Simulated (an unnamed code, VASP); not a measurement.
One calculation of Zr2BiN2, two programs

```
CELL_PARAMETERS angstrom
4.40390 0.00000 0.00000
0.00000 4.40390 0.00000
0.00000 0.00000 4.52746
ATOMIC_POSITIONS crystal
Zr 0.50000 0.00000 0.50000
Zr 0.00000 0.50000 0.50000
Bi 0.00000 0.00000 0.00000
N 0.50000 0.50000 0.65698
N 0.50000 0.50000 0.34302
```

Change from the starting cell: species swapped into the CeMg2Si2 type (P4/mmm, No. 123).

Alike in both runs: task relaxation of cell and atoms; functional PBE; k mesh 8 × 8 × 8; occupations gaussian, width 0.1 eV; no spin polarisation.

|  | VASP | unnamed code |
| --- | --- | --- |
| version | VASP 6.6.1 | unnamed code |
| potentials or method | VASP PAW PBE potentials, release 64 (Zr_sv, Bi_d, N) | scalar-relativistic, plane waves, PAW |
| plane-wave cutoff (eV) | 600 | 420 |
| valence electrons in the cell | 49 | 49 |

VASP gave:

| Property | Result |
| --- | --- |
| gap on the k mesh at the Fermi level, each at its own relaxed structure (eV) | none |
| relaxed volume (Å³/atom) | 17.61 |
| relaxed length of the cell vector where the two differ most in proportion (Å) | 4.549 |

**Question.** Estimate the unnamed code's values.

**Answer.** gap on the k mesh at the Fermi level, each at its own relaxed structure (eV): none; relaxed volume (Å³/atom): 17.63; relaxed length of the cell vector where the two differ most in proportion (Å): 4.553.

A gap of «none» marks a metal or a gap that the smearing closes.

Neither program's run includes spin-orbit coupling.

Time and hardware:

- unnamed code: 45 s of wall time on 1 thread of an Intel Xeon Platinum 8488C (Sapphire Rapids), started by `dft run input.yaml --threads 1 --pin off --max-ram 2560MiB --backend cpu --events-out ev --progress --plain --runs-dir out`.

Each time is that of a single run on a host shared with other jobs, which can slow it. The unnamed code's time covers its whole relaxation, of 5 steps. The unnamed code was a development build.
